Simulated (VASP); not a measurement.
# InGaSe (P3m1) in VASP: further runs

InGaSe is run at these levels: PBE; tasks: single point, relaxation of cell and atoms.

All numbers are computed with VASP 6.6.1; they aren't measurements. Logs are shortened: lines on timing, memory, paths and dates and some standing lists are left out, and cuts for length are marked.

## (1) The cell of the first run

It takes space group P3m1 (No. 156, trigonal). The conventional cell has a = 4.124 Å, b = 4.124 Å, c = 5.126 Å, α = 90.00°, β = 90.00°, γ = 120.00°. Within 4.2 Å of In (site symmetry 3m) lie 6 Se at 2.99 to 4.08 Å and 6 Ga at 3.05 to 4.00 Å and 6 In at 4.12 Å. Within 3.6 Å of Ga (site symmetry 3m) lie 3 Se at 2.76 Å and 3 In at 3.05 Å. Within 3.6 Å of Se (site symmetry 3m) lie 3 Ga at 2.76 Å and 3 In at 2.99 Å.

## (2) Single point, PBE

INCAR

```
SYSTEM = InGaSe
ALGO = Normal
EDIFF = 1E-6
ENCUT = 500
GGA = PE
GGA_COMPAT = .False.
ISIF = 2
ISMEAR = 0
LASPH = .True.
LCHARG = .False.
LREAL = .False.
LWAVE = .False.
NBANDS = 23
NELM = 120
PREC = Accurate
SIGMA = 0.1
```

KPOINTS

```
k-points
0
Gamma
  6 6 4
  0 0 0
```

POSCAR

```
InGaSe
1.0
    4.1236574097      0.0000000000      0.0000000000
   -2.0618287048      3.5711920733      0.0000000000
    0.0000000000      0.0000000000      5.1258772447
In Ga Se
1 1 1
Direct
    0.3333333333      0.6666666667      0.3398984412
    0.6666666667      0.3333333333      0.7130049070
    0.0000000000      0.0000000000      0.9870966518
```

Potentials or basis: VASP PAW PBE potentials, release 64 (In_d, Ga_d, Se).

Command:

```bash
$ cat potpaw_PBE.64/In_d/POTCAR potpaw_PBE.64/Ga_d/POTCAR potpaw_PBE.64/Se/POTCAR > POTCAR
$ mpirun -np 1 vasp_std > vasp.out
```

OUTCAR:

```text
SYSTEM = InGaSe
   EDIFF = 1E-6
   ENCUT = 500
   GGA = PE
   ISIF = 2
   ISMEAR = 0
   LASPH = .True.
   LREAL = .False.
   NELM = 120
   PREC = Accurate

 ion  position               nearest neighbor table
   1  0.333  0.667  0.340-   3 2.99   3 2.99   3 2.99   2 3.05   2 3.05   2 3.05
   2  0.667  0.333  0.713-   3 2.76   3 2.76   3 2.76   1 3.05   1 3.05   1 3.05
   3  0.000  0.000  0.987-   2 2.76   2 2.76   2 2.76   1 2.99   1 2.99   1 2.99

  LATTYP: Found a hexagonal cell.
 ALAT       =     4.1236574097
 C/A-ratio  =     1.2430414885

  Lattice vectors:

 A1 = (   4.1236574097,   0.0000000000,   0.0000000000)
 A2 = (  -2.0618287048,   3.5711920733,   0.0000000000)
 A3 = (   0.0000000000,   0.0000000000,   5.1258772447)

Analysis of symmetry for initial positions (statically):
=====================================================================
 Subroutine PRICEL returns:
 Original cell was already a primitive cell.

 Routine SETGRP: Setting up the symmetry group for a
 hexagonal supercell.

 Subroutine GETGRP returns: Found  6 space group operations
 (whereof  6 operations were pure point group operations)
 out of a pool of 24 trial point group operations.

The static configuration has the point symmetry C_3v.

Analysis of symmetry for dynamics (positions and initial velocities):
=====================================================================
 Subroutine PRICEL returns:
 Original cell was already a primitive cell.

 Routine SETGRP: Setting up the symmetry group for a
 hexagonal supercell.

 Subroutine GETGRP returns: Found  6 space group operations
 (whereof  6 operations were pure point group operations)
 out of a pool of 24 trial point group operations.

The dynamic configuration has the point symmetry C_3v.

 Subroutine INISYM returns: Found  6 space group operations
 (whereof  6 operations are pure point group operations),
 and found     1 'primitive' translations

----------------------------------------------------------------------------------------

                                     Primitive cell

  volume of cell :      75.4856

  direct lattice vectors                    reciprocal lattice vectors
     4.123657410  0.000000000  0.000000000     0.242503171  0.140009271  0.000000000
    -2.061828705  3.571192073  0.000000000     0.000000000  0.280018543  0.000000000
     0.000000000  0.000000000  5.125877245     0.000000000  0.000000000  0.195088558

  length of vectors
     4.123657410  4.123657410  5.125877245     0.280018543  0.280018543  0.195088558

  position of ions in fractional coordinates (direct lattice)
     0.333333333  0.666666667  0.339898441
     0.666666667  0.333333333  0.713004907
     0.000000000  0.000000000  0.987096652

  ion indices of the primitive-cell ions
   primitive index   ion index
                 1           1
                 2           2
                 3           3

----------------------------------------------------------------------------------------

 KPOINTS: k-points

Automatic generation of k-mesh.
 Grid dimensions read from file:
 generate k-points for:    6    6    4

 Generating k-lattice:

  Cartesian coordinates                     Fractional coordinates (reciprocal lattice)
     0.040417195  0.023334879  0.000000000     0.166666667  0.000000000  0.000000000
     0.000000000  0.046669757  0.000000000     0.000000000  0.166666667  0.000000000
     0.000000000  0.000000000  0.048772139     0.000000000  0.000000000  0.250000000

  Length of vectors
     0.046669757  0.046669757  0.048772139

  Shift w.r.t. Gamma in fractional coordinates (k-lattice)
     0.000000000  0.000000000  0.000000000

 Subroutine IBZKPT returns following result:
 ===========================================

 Found     24 irreducible k-points:

 Following reciprocal coordinates:
            Coordinates               Weight
  0.000000  0.000000  0.000000      1.000000
  0.166667  0.000000  0.000000      6.000000
  0.333333  0.000000  0.000000      6.000000
  0.500000  0.000000  0.000000      3.000000
  0.166667  0.166667  0.000000      6.000000
  0.333333  0.166667  0.000000     12.000000
[... 16 lines left out ...]
  0.333333  0.166667  0.500000     12.000000
  0.333333  0.333333  0.500000      2.000000
   k-points           NKPTS =     24   k-points in BZ     NKDIM =     24   number of bands    NBANDS=     23
   number of dos      NEDOS =    301   number of ions     NIONS =      3
   total plane-waves  NPLWV =  36000
   dimension x,y,z NGX =    30 NGY =   30 NGZ =   40
   dimension x,y,z NGXF=    60 NGYF=   60 NGZF=   80
   ions per type =               1   1   1
   NGX,Y,Z   is equivalent  to a cutoff of  12.09, 12.09, 12.97 a.u.
   NGXF,Y,Z  is equivalent  to a cutoff of  24.19, 24.19, 25.95 a.u.
 SYSTEM =  InGaSe
   PREC   = accura    normal or accurate (medium, high low for compatibility)
   ISTART =      0    job   : 0-new  1-cont  2-samecut
   ICHARG =      2    charge: 1-file 2-atom 10-const
   ISPIN  =      1    spin polarized calculation?
   LNONCOLLINEAR =      F non collinear calculations
   LSORBIT =      F    spin-orbit coupling
   LASPH  =      T    aspherical Exc in radial PAW
   ENCUT  =  500.0 eV  36.75 Ry    6.06 a.u.   7.52  7.52  9.35*2*pi/ulx,y,z
   NELM   =    120;   NELMIN=  2; NELMDL= -5     # of ELM steps
   EDIFF  = 0.1E-05   stopping-criterion for ELM
   LREAL  =      F    real-space projection
   EDIFFG = 0.1E-04   stopping-criterion for IOM
   NSW    =      0    number of steps for IOM
   IBRION =     -1    ionic relax: 0-MD 1-quasi-New 2-CG
   NFREE  =      0    steps in history (QN), initial steepest desc. (CG)
   ISIF   =      2    stress and relaxation
   ISYM   =      2    0-nonsym 1-usesym 2-fastsym
   POTIM  = 0.5000    time-step for ionic-motion
   TEBEG  =    0.0;   TEEND  =   0.0 temperature during run
   PSTRESS=    0.0 pullay stress
   NELECT =      32.0000    total number of electrons
   NUPDOWN=      -1.0000    fix difference up-down
   EMIN   =  10.00;   EMAX   =-10.00  energy-range for DOS
   EFERMI =   0.00;   METHOD = LEGACY
   ISMEAR =     0;   SIGMA  =   0.10  broadening in eV -4-tet -1-fermi 0-gaus
   EFERMI_NEDOS =   21; number of points for ismear=-14 and -15
   IALGO  =     38    algorithm
   IMIX   =      4    mixing-type and parameters
     AMIX     =   0.40;   BMIX     =  1.00
     AMIX_MAG =   1.60;   BMIX_MAG =  1.00
  volume/ion in A,a.u.               =      25.16       169.80
  Fermi-wavevector in a.u.,A,eV,Ry     =   1.229807  2.323998 20.577782  1.512424
  Thomas-Fermi vector in A             =   2.364680
   LORBIT       =      0    0 simple, 1 ext, 2 COOP (PROOUT), +10 PAW based schemes
   GGA     = PE    functional components
   LHFCALC =     F    Hartree Fock is set to
   AEXX    =    0.0000 exact exchange contribution
   IVDW    =     0    specifies the selected vdW correction
   LEPSILON=     F    determine dielectric tensor
   LRPA    =     F    only Hartree local field effects (RPA)
 non-spin polarized calculation
 Gauss-broadening in eV      SIGMA  =   0.10
  energy-cutoff  :      500.00
  volume of cell :       75.49
 maximum number of plane-waves:      1938
   NGX = 15   NGY = 15   NGZ = 19

 number of electron      32.0000014 magnetization

 Free energy of the ion-electron system (eV)
  ---------------------------------------------------
  ext. energy  EPLUGINS =         0.00000000
  ---------------------------------------------------
  free energy    TOTEN  =        -9.81223306 eV

  energy without entropy =       -9.80883137  energy(sigma->0) =       -9.81053222

 E-fermi :   5.3243     XC(G=0):  -9.7171

 val. band max:        5.2000143340   @ k =   0.0000   0.0000   0.2500
 cond. band min:       5.3835445020   @ k =   0.5000   0.0000   0.5000
 fundamental gap:      0.1835301681
 Fermi energy:         5.3242995324

 k-point     1 :       0.0000    0.0000    0.0000
  band No.  band energies     occupation
      1      -9.8763      2.00000
      2      -9.8763      2.00000
      3      -9.8329      2.00000
      4      -9.8248      2.00000
      5      -9.8248      2.00000
      6      -9.4754      2.00000
[... 15 lines left out ...]
     22      11.6409      0.00000
     23      13.1246      0.00000

 k-point     2 :       0.1667    0.0000    0.0000
  band No.  band energies     occupation
      1      -9.8862      2.00000
      2      -9.8754      2.00000
      3      -9.8300      2.00000
      4      -9.8241      2.00000
      5      -9.8209      2.00000
      6      -9.5123      2.00000
[... 15 lines left out ...]
     22      11.3047      0.00000
     23      11.5322      0.00000

 k-point     3 :       0.3333    0.0000    0.0000
  band No.  band energies     occupation
      1      -9.9208      2.00000
      2      -9.8751      2.00000
      3      -9.8353      2.00000
      4      -9.8123      2.00000
      5      -9.8122      2.00000
      6      -9.5623      2.00000
[... 15 lines left out ...]
     22      10.3336      0.00000
     23      11.7407      0.00000

 k-point     4 :       0.5000    0.0000    0.0000
  band No.  band energies     occupation
      1      -9.9430      2.00000
      2      -9.8755      2.00000
      3      -9.8385      2.00000
      4      -9.8075      2.00000
      5      -9.8062      2.00000
      6      -9.5746      2.00000
[... 15 lines left out ...]
     22      10.3276      0.00000
     23      13.0559      0.00000

 k-point     5 :       0.1667    0.1667    0.0000
  band No.  band energies     occupation
      1      -9.9202      2.00000
      2      -9.8666      2.00000
      3      -9.8283      2.00000
      4      -9.8248      2.00000
      5      -9.8108      2.00000
      6      -9.5446      2.00000
[... 434 lines left out ...]
 k-point    22 :       0.1667    0.1667    0.5000
  band No.  band energies     occupation
      1      -9.9294      2.00000
      2      -9.8708      2.00000
      3      -9.8280      2.00000
      4      -9.8211      2.00000
      5      -9.8112      2.00000
      6      -9.5471      2.00000
[... 15 lines left out ...]
     22      11.9596      0.00000
     23      12.9176      0.00000

 k-point    23 :       0.3333    0.1667    0.5000
  band No.  band energies     occupation
      1      -9.9268      2.00000
      2      -9.8596      2.00000
      3      -9.8276      2.00000
      4      -9.8128      2.00000
      5      -9.8051      2.00000
      6      -9.6122      2.00000
[... 15 lines left out ...]
     22      12.2772      0.00000
     23      12.8185      0.00000

 k-point    24 :       0.3333    0.3333    0.5000
  band No.  band energies     occupation
      1      -9.9181      2.00000
      2      -9.8459      2.00000
      3      -9.8193      2.00000
      4      -9.8162      2.00000
      5      -9.8060      2.00000
      6      -9.6270      2.00000
[... 15 lines left out ...]
     22      11.7910      0.00000
     23      14.2398      0.00000

------------------------ aborting loop because EDIFF is reached ----------------------------------------

  FORCE on cell =-STRESS in cart. coord.  units (eV):
  Direction    XX          YY          ZZ          XY          YZ          ZX
  --------------------------------------------------------------------------------------
  -------------------------------------------------------------------------------------
  Total        0.4317306      0.4317306      0.3718834      0.0000000      0.0000000     -0.0000000
  in kB        9.1634578      9.1634578      7.8932050      0.0000000      0.0000000     -0.0000000
  external PRESSURE =       8.7400402 kB  Pullay stress =       0.0000000 kB

 VOLUME and BASIS-vectors are now :
 -----------------------------------------------------------------------------
  energy-cutoff  :      500.00
  volume of cell :       75.49
      direct lattice vectors                 reciprocal lattice vectors
     4.123657410  0.000000000  0.000000000     0.242503171  0.140009271  0.000000000
    -2.061828705  3.571192073  0.000000000     0.000000000  0.280018543  0.000000000
     0.000000000  0.000000000  5.125877245     0.000000000  0.000000000  0.195088558

 POSITION                                       TOTAL-FORCE (eV/Angst)
 -----------------------------------------------------------------------------------
     -0.00000      2.38079      1.74228        -0.000000     -0.000000      0.037246
      2.06183      1.19040      3.65478         0.000000      0.000000     -0.034776
      0.00000      0.00000      5.05974        -0.000000     -0.000000     -0.002469
 -----------------------------------------------------------------------------------
    total drift:                                0.000000      0.000000      0.001437

  FREE ENERGIE OF THE ION-ELECTRON SYSTEM (eV)
  ---------------------------------------------------
  free  energy   TOTEN  =        -9.8122330633 eV

  energy  without entropy=       -9.8088313742  energy(sigma->0) =       -9.81053222
```

Run time: 37 s. Hardware: 1 thread of Intel Xeon (Emerald Rapids), shared host; peak memory 0.21 GiB.

Results:

```
Free energy            : -9.8122 eV
Pressure               : 0.9 GPa
Largest force          : 0.037 eV/Å
Band gap on the k mesh : zero (bands 16 and 17 overlap by 1.04 eV)
```

Forces in eV/Å, atoms in the order of the input:
```
In   0.000  0.000  0.037
Ga   0.000  0.000 -0.035
Se   0.000  0.000 -0.002
```

Levels at points of the mesh, in eV from the Fermi level:
| k point | band 14 | band 15 | band 16 | band 17 | band 18 | band 19 |
| --- | --- | --- | --- | --- | --- | --- |
| (0.00, 0.00, 0.00) | -2.32 | -2.32 | 0.43 | 1.97 | 1.97 | 2.06 |
| (0.50, 0.00, 0.00) | -3.48 | -3.43 | -2.14 | -0.60 | 2.92 | 3.17 |
| (0.00, 0.00, 0.50) | -2.28 | -2.28 | -1.20 | 3.08 | 3.08 | 3.77 |
| (0.50, 0.00, 0.50) | -5.04 | -3.06 | -0.57 | 0.06 | 1.00 | 3.93 |

Caveat: spin-orbit coupling is left out, which moves the levels of the heavy elements.

## (3) Single point, PBE

This run uses another cell than the first one, of 25.49 Å³/atom.

INCAR

```
PREC = Accurate
ENCUT = 500
EDIFF = 1E-6
ISMEAR = 0
SIGMA = 0.15
LREAL = F
LASPH = T
NELM = 120
ALGO = Normal
ISIF = 2
LWAVE = F
LCHARG = T
GGA = PE
LELF = T
LVHAR = T
NBANDS = 23
GGA_COMPAT = F
```

KPOINTS

```
Automatic mesh
0
Gamma
  5 5 2
```

POSCAR

```
InGaSe
1.0
    3.8971825950      0.0000000000      0.0000000000
   -1.9485912975      3.3750591305      0.0000000000
    0.0000000000      0.0000000000      5.8130584197
In Ga Se
1 1 1
Direct
    0.3333333333      0.6666666667      0.3427770446
    0.0000000000      0.0000000000     -0.0435412060
    0.6666666667      0.3333333333      0.7007641614
```

Potentials or basis: VASP PAW PBE potentials, release 64 (In_d, Ga_d, Se).

Command:

```bash
$ cat potpaw_PBE.64/In_d/POTCAR potpaw_PBE.64/Ga_d/POTCAR potpaw_PBE.64/Se/POTCAR > POTCAR
$ mpirun -np 1 vasp_std > vasp.out
```

It took 32 s on 1 thread of Intel Xeon 8481C, shared host; peak memory 0.18 GiB.

It converged, with:

```
Free energy            : -9.7792 eV
Pressure               : 0.0 GPa
Largest force          : 0.051 eV/Å
Band gap on the k mesh : zero (bands 16 and 17 overlap by 1.69 eV)
```

Forces on the atoms (eV/Å):
```
In   0.000  0.000  0.028
Ga   0.000  0.000 -0.051
Se   0.000  0.000  0.023
```

Stress tensor (GPa, compression positive):
```
 0.19  0.00  0.00
 0.00  0.19  0.00
 0.00  0.00 -0.26
```

Levels at points of the mesh, in eV from the Fermi level:
```tsv
k point	band 12	band 13	band 14	band 15	band 16	band 17	band 18	band 19	band 20	band 21
(0.00, 0.00, 0.00)	-6.40	-5.78	-1.22	-1.22	1.41	2.60	3.72	3.72	7.10	7.10
(0.00, 0.00, 0.50)	-7.90	-2.20	-1.64	-1.22	-1.22	3.77	4.40	4.40	5.29	5.50
```

Caveat: the k points lie up to 0.54 Å⁻¹ apart, too coarse for converged energies and pressures of a metal; spin-orbit coupling is left out, which moves the levels of the heavy elements.

## (4) Relaxation of cell and atoms, PBE

This run uses another cell than the first one, of 22.95 Å³/atom.

INCAR

```
SYSTEM = InGaSe
PREC = Accurate ; ENCUT = 500
EDIFF = 1E-7 ; ISMEAR = 0
SIGMA = 0.15 ; LREAL = .FALSE.
LASPH = .TRUE. ; NELM = 120
ALGO = Normal ; ISIF = 3
LWAVE = .FALSE. ; LCHARG = .FALSE.
GGA = PE ; IBRION = 2
NSW = 36 ; EDIFFG = -0.08
GGA_COMPAT = .FALSE. ; NELMIN = 4
```

KPOINTS

```
regular mesh
0
G
  5 5 2
  0 0 0
```

POSCAR

```
InGaSe
1.0
    3.4938189200      0.0000000000      0.0000000000
   -1.7469094600      3.0257359400      0.0000000000
    0.0000000000      0.0000000000      6.5127096200
In Ga Se
1 1 1
Direct
    0.3333333300      0.6666666700      0.2454950100
    0.0000000000      0.0000000000      0.0105970000
    0.6666666700      0.3333333300      0.7439079900
```

Command:

```bash
$ cat potpaw_PBE.64/In_d/POTCAR potpaw_PBE.64/Ga_d/POTCAR potpaw_PBE.64/Se/POTCAR > POTCAR
$ mpirun -np 1 vasp_std > vasp.out
```

Run time: 3.4 min. Hardware: 1 thread of Intel Xeon (Emerald Rapids), shared host; peak memory 0.2 GiB.

It converged, with:

- Free energy: -9.7756 eV
- Relaxed volume: 25.56 Å³/atom
- Relaxed cell: a = 3.921 Å, b = 3.921 Å, c = 5.759 Å, α = 90.00°, β = 90.00°, γ = 120.00°
- Space group after relaxing (to 0.1 Å): P3m1 (No. 156)
- Energy gained by relaxing: 636.6 meV/atom
- Ionic steps: 18
- Pressure after relaxing: 0.0 GPa
- Largest force after relaxing: 0.029 eV/Å
- Band gap on the k mesh: zero (bands 16 and 17 overlap by 1.58 eV)

Forces on the atoms (eV/Å):
```
In   0.000  0.000 -0.029
Ga   0.000  0.000  0.008
Se   0.000  0.000  0.021
```

Stress tensor (GPa, compression positive):
```
-0.05  0.00  0.00
 0.00 -0.05  0.00
 0.00  0.00  0.05
```

The path:
```csv
step,energy change (eV),largest force (eV/Å),pressure (GPa),volume (Å³)
1,0.0000,4.1644,10.94,68.85
2,-1.4221,1.7393,-2.02,85.52
3,-1.4774,1.2693,-3.34,90.34
4,-1.6665,0.5334,-0.86,84.22
5,-1.6707,0.5677,-0.30,83.20
6,-1.7036,0.5559,-0.10,81.89
7,-1.7757,0.5345,0.79,78.04
8,-1.7718,0.7422,3.84,70.69
9,-1.8025,0.5709,1.59,75.14
10,-1.8350,0.3266,0.62,76.08
11,-1.8575,0.1906,-0.93,78.17
12,-1.8798,0.0611,-0.53,77.57
13,-1.8947,0.1507,0.30,76.68
14,-1.9009,0.1160,0.02,77.22
15,-1.9051,0.0837,-0.43,78.07
16,-1.9083,0.0905,-0.03,77.09
17,-1.9086,0.0928,0.14,76.69
18,-1.9097,0.0292,-0.01,76.69
```

Final structure:
```yaml
crystal:
  lattice:
    - [3.92141, 0.00000, 0.00000]
    - [-1.96071, 3.39604, 0.00000]
    - [0.00000, 0.00000, 5.75904]
  atoms:
    - { symbol: In, position: [0.33333, 0.66667, 0.34547] }
    - { symbol: Ga, position: [0.00000, 0.00000, 0.95632] }
    - { symbol: Se, position: [0.66667, 0.33333, 0.69821] }
```

Levels at points of the mesh, in eV from the Fermi level:
```tsv
k point	band 13	band 14	band 15	band 16	band 17	band 18	band 19	band 20
(0.00, 0.00, 0.00)	-5.77	-1.33	-1.33	1.31	2.57	3.57	3.57	7.01
(0.00, 0.00, 0.50)	-2.19	-1.59	-1.33	-1.33	3.77	4.29	4.29	5.13
```

Caveat: the k points lie up to 0.55 Å⁻¹ apart in the final cell, too coarse for converged energies and pressures of a metal; spin-orbit coupling is left out, which moves the levels of the heavy elements.

(Part 1 of 2 ends here.)

The gap in the log of VASP goes by the Fermi energy; the results here count the filled bands.